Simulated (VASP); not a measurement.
Wanted: the native input for a VASP 6.6.1 run.

```
Task                   : single point
Functional             : r2SCAN
Potentials or basis    : VASP PAW PBE potentials, release 64 (Si)
Cutoff                 : 520 eV
k mesh                 : 25 × 25 × 5
Occupations            : gaussian, width 0.15 eV
Spin                   : no spin polarisation
Dipole correction      : no
Further INCAR settings : ALGO = Normal; EDIFF = 1e-06; NBANDS = 21
```

Crystal: Si.

```
Si
1.0
    -2.63919    0.00000    0.00000
    -1.31960   -2.28561    0.00000
     0.00000    0.00000   13.90947
Si
6
Direct
  0.33333 0.33333 0.90021
  0.33333 0.33333 0.24552
  0.33333 0.33333 0.57287
  0.66667 0.66667 0.08185
  0.66667 0.66667 0.40919
  0.66667 0.66667 0.73654
```

This cell differs from its parent crystal: the distance across one plane changed.

These files were run (other wordings do the same):

POSCAR

```
Si
1.0
   -2.6391948715      0.0000000000      0.0000000000
   -1.3195974358     -2.2856098043      0.0000000000
    0.0000000000      0.0000000000     13.9094726067
Si
6
Direct
    0.3333333333      0.3333333333      0.9002074510
    0.3333333333      0.3333333333      0.2455230264
    0.3333333333      0.3333333333      0.5728652387
    0.6666666667      0.6666666667      0.0818519202
    0.6666666667      0.6666666667      0.4091941325
    0.6666666667      0.6666666667      0.7365363449
```

INCAR.step1

```
SYSTEM = Si
  ALGO = Normal
  EDIFF = 1E-4
  ENCUT = 520
  GGA = PE
  ISMEAR = 0
  LASPH = .TRUE.
  LCHARG = .FALSE.
  LREAL = .FALSE.
  LWAVE = .TRUE.
  NBANDS = 21
  NELM = 100
  PREC = Accurate
  SIGMA = 0.15
```

INCAR.step2

```
SYSTEM = Si
  ALGO = Normal
  EDIFF = 1E-6
  ENCUT = 520
  ISIF = 2
  ISMEAR = 0
  ISTART = 1
  LASPH = .TRUE.
  LCHARG = .FALSE.
  LMIXTAU = .TRUE.
  LREAL = .FALSE.
  LWAVE = .FALSE.
  METAGGA = R2SCAN
  NBANDS = 21
  NELM = 100
  PREC = Accurate
  SIGMA = 0.15
```

KPOINTS

```
k-points
0
G
  25 25 5
  0 0 0
```

Potentials or basis: VASP PAW PBE potentials, release 64 (Si).

The run is started by

```console
$ cat potpaw_PBE.64/Si/POTCAR > POTCAR
$ cp INCAR.step1 INCAR
$ mpirun -np 1 vasp_std > vasp.out
$ cp INCAR.step2 INCAR
$ mpirun -np 1 vasp_std > vasp.out
```

It gave:

```yaml
Pressure: -1.1 GPa
Largest_force: 0.197 eV/Å
Band_gap_on_the_k_mesh: zero (bands 12 and 13 overlap by 13.66 eV)
```

Caveat: the cell differs from its parent crystal (the distance across one plane changed); the PAW data sets were made with another functional, which shifts forces and pressure a little.

It took 23 min on 1 thread of Intel Xeon 8259CL, on a shared host, peak memory 0.46 GiB.
